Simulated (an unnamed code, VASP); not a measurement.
Two plane-wave programs on NiMoIrPdW

```
CELL_PARAMETERS angstrom
2.34460 -1.43138 0.00906
2.34460 1.43138 0.00906
-2.20600 0.00000 10.92374
ATOMIC_POSITIONS crystal
Ni 0.49838 0.49838 0.29525
Mo 0.31773 0.31773 0.91207
Pd 0.24733 0.24733 0.49061
Ir 0.74982 0.74982 0.10802
W 0.68673 0.68673 0.69406
```

Alike in both runs: functional RPBE; k mesh 11 × 11 × 3; occupations fermi-dirac, width 0.05 eV; collinear spin.

|  | VASP | unnamed code |
| --- | --- | --- |
| version | VASP 6.6.1 | unnamed code |
| potentials or method | VASP PAW PBE potentials, release 64 (Ni, Mo_sv, Pd, Ir, W_sv) | unnamed-code PAW |
| plane-wave cutoff (eV) | 520 | 420 |
| valence electrons in the cell | 57 | 81 |
| task | single point | band structure |

```csv
,VASP,unnamed code,unnamed code less VASP
gap on the k mesh at the Fermi level (eV),none,none,-
pressure (GPa),4.4,4.1,-0.30
"traceless stress, the component that is largest in VASP (GPa)",0.78,0.80,+0.017
rms of the force components (eV/Å),0.048,0.045,-0.0029
net moment per atom (μB),0.00,0.00,0.000
```

VASP's potentials were made for PBE, not for RPBE. Atom by atom the forces differ by 0.008 eV/Å (rms over components). A gap of «none» marks a metal or a gap that the smearing closes. VASP's potentials hold 57 valence electrons a cell and the unnamed code's 81, so a difference there can come from the potentials and not from the codes.

Spin-orbit coupling is off throughout.

Time and hardware:

|  | VASP | unnamed code |
| --- | --- | --- |
| wall time | not given | 61 s |
| run on | 1 core | 8 threads |
| processor | virtual AMD Turin | Arm Neoverse V1 |
| launch command | `mpirun -np 1 vasp_std > vasp.out` | `dft run input.yaml --threads 8 --pin off --max-ram 20480MiB --backend cpu --events-out ev --progress --plain --runs-dir out` |

Each time is that of a single run on a shared host, so it is rough. A time includes anything else that the run computed. The unnamed code was a development build.
